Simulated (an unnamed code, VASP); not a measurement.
## Two plane-wave programs on Ag

```
CELL_PARAMETERS angstrom
0.00000 2.04310 1.98181
2.04310 0.00000 1.98181
2.04310 2.04310 0.00000
ATOMIC_POSITIONS crystal
Ag 0.00000 0.00000 0.00000
```

Change from the starting cell: strain +0.000 along x and y, -0.030 along z, atoms carried along.

Alike in both runs: task single point; functional PBE; k mesh 20 × 20 × 20; occupations gaussian, width 0.15 eV; no spin polarisation.

|  | VASP | unnamed code |
| --- | --- | --- |
| version | VASP 6.6.1 | unnamed code |
| potentials or method | VASP PAW PBE potentials, release 64 (Ag) | scalar-relativistic, plane waves, PAW |
| plane-wave cutoff (eV) | 520 | 420 |
| valence electrons in the cell | 11 | 19 |

|  | VASP | unnamed code | unnamed code less VASP |
| --- | --- | --- | --- |
| gap on the k mesh at the Fermi level (eV) | none | none | - |
| pressure (GPa) | 8.4 | 8.6 | +0.22 |
| traceless stress, the component that is largest in VASP (GPa) | 0.81 | 0.81 | +0.006 |

A gap of «none» marks a metal or a gap that the smearing closes. The functional is the same, so the differences come from potentials, cutoffs and numerics. VASP's potentials hold 11 valence electrons a cell and the unnamed code's 19, so a difference there can come from the potentials and not from the codes.

Run times:

|  | VASP | unnamed code |
| --- | --- | --- |
| wall time | not given | 9.9 s |
| run on | 1 core | 1 thread |
| processor | Intel Xeon Platinum 8488C (Sapphire Rapids) | Intel Xeon Platinum 8259CL (Skylake/Cascade Lake) |
| launch command | `mpirun -np 1 vasp_std > vasp.out` | `dft run input.yaml --threads 1 --pin off --max-ram 2560MiB --backend cpu --events-out ev --progress --plain --runs-dir out` |

Each run was timed once on a shared host, so it is rough. A run may also have computed things that aren't shown. The unnamed code was a development build. These times show the scale of the cost.
